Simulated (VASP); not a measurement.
Runs of VASP 6.6.1 on Cr. The structure is that of space group Im-3m (No. 229), or close to it. The cells are those of the table. 

```csv
task,cell,k mesh,cutoff (eV),gap on the mesh (eV),pressure (GPa)
relaxation of cell and atoms,"relaxed to 1 GPa from a = 2.429 Å, angles 109.5°, 1 atom",20 × 20 × 20,600,none,1.1
relaxation of cell and atoms,"relaxed to -1 GPa from a = 2.445 Å, angles 109.5°, 1 atom",20 × 20 × 20,600,none,-1.1
single point,"a = 2.426 Å, angles 109.5°, 1 atom",20 × 20 × 20,520,none,3.5
relaxation of cell and atoms,"relaxed to 4 GPa from a = 2.426 Å, angles 109.5°, 1 atom",20 × 20 × 20,600,none,4.1
single point,"a = 2.331 Å, angles 109.5°, 1 atom",22 × 22 × 22,520,none,(a)
single point,"a = 2.274 Å, angles 109.5°, 1 atom",22 × 22 × 22,520,none,90.2
relaxation of cell and atoms,"relaxed from a = 2.438 Å, angles 109.5°, 1 atom",20 × 20 × 20,600,none,0.0
relaxation of cell and atoms,"relaxed to 12 GPa from a = 2.405 Å, angles 109.5°, 1 atom",20 × 20 × 20,600,none,12.0
```

Alike in all rows: level PBEsol; potentials or basis VASP PAW PBE potentials, release 64 (Cr_pv); no spin polarisation; smearing gaussian 0.1 eV.

**Question.** Estimate the missing entries.

**Answer.** (a) 49.6.

Caveats: the PAW data sets were made with another functional, which shifts forces and pressure a little; the run has no spin polarisation; the cell is relaxed towards a set pressure, so the run minimises the enthalpy, not the energy (at least some runs); the cell stands under pressure (at least some runs); an empty level that is flat over the whole mesh can mark a ghost state of the potentials, or a narrow d or f band (at least some runs).

A gap of «none» marks levels without a gap at the run's occupations.

Wall-clock times: PBEsol single point (3 runs), 46 to 52 s each; PBEsol cell relaxation (5 runs), 1.7 to 1.9 min each. They ran on one MPI rank of Intel Xeon 8259CL. Launch command: `mpirun -np 1 vasp_std > vasp.out`. This isn't a like-for-like benchmark. The machines were shared with other jobs, which can slow a run.
